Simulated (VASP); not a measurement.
Input of a VASP 6.6.1 run:

Contents of INCAR:

```
SYSTEM = ReP
PREC     = Accurate       ! precision mode
ENCUT    = 520            ! plane-wave cutoff, eV
EDIFF    = 1E-7           ! SCF threshold, eV
ISMEAR   = 0              ! smearing method
SIGMA    = 0.05           ! smearing width, eV
LREAL    = .FALSE.        ! projectors in reciprocal space
LASPH    = .TRUE.         ! aspherical terms in the spheres
NELM     = 60             ! most SCF steps
ALGO     = Normal         ! electronic algorithm
ISIF     = 2              ! what is computed and relaxed
LWAVE    = .FALSE.        ! write WAVECAR
LCHARG   = .FALSE.        ! write CHGCAR
GGA      = PE             ! functional
NBANDS   = 20             ! bands
```

KPOINTS

```
regular mesh
0
G
  10 10 8
  0 0 0
```

The input POSCAR:

```
ReP
1.0
    3.8143123900      0.0000000000      0.0000000000
   -1.9071561950      3.3032914277      0.0000000000
    0.0000000000      0.0000000000      5.1031062813
Re P
2 2
Direct
    0.0000000000      0.0000000000      0.0000000000
    0.0000000000      0.0000000000      0.5000000000
    0.3333333333      0.6666666667      0.2500000000
    0.6666666667      0.3333333333      0.7500000000
```

Potentials or basis: VASP PAW PBE potentials, release 64 (Re, P).

Run with:

```bash
$ cat potpaw_PBE.64/Re/POTCAR potpaw_PBE.64/P/POTCAR > POTCAR
$ mpirun -np 1 vasp_std > vasp.out
```

Problem. What does it give for the pressure?

Solution. -7.5 GPa.

Problem. What does it give for the band gap on the k mesh?

Solution. Zero (bands 12 and 13 overlap by 1.09 eV).

Stress tensor (GPa, compression positive):
```
-7.29  0.00  0.00
 0.00 -7.29  0.00
 0.00  0.00 -7.88
```

Caveat: the cell stands under tension; spin-orbit coupling is left out, which moves the levels of the heavy elements.

The PBE single point behind this (4 atoms in its input) took 1.9 min on one MPI rank of AMD EPYC 9755. The host was shared with other jobs.
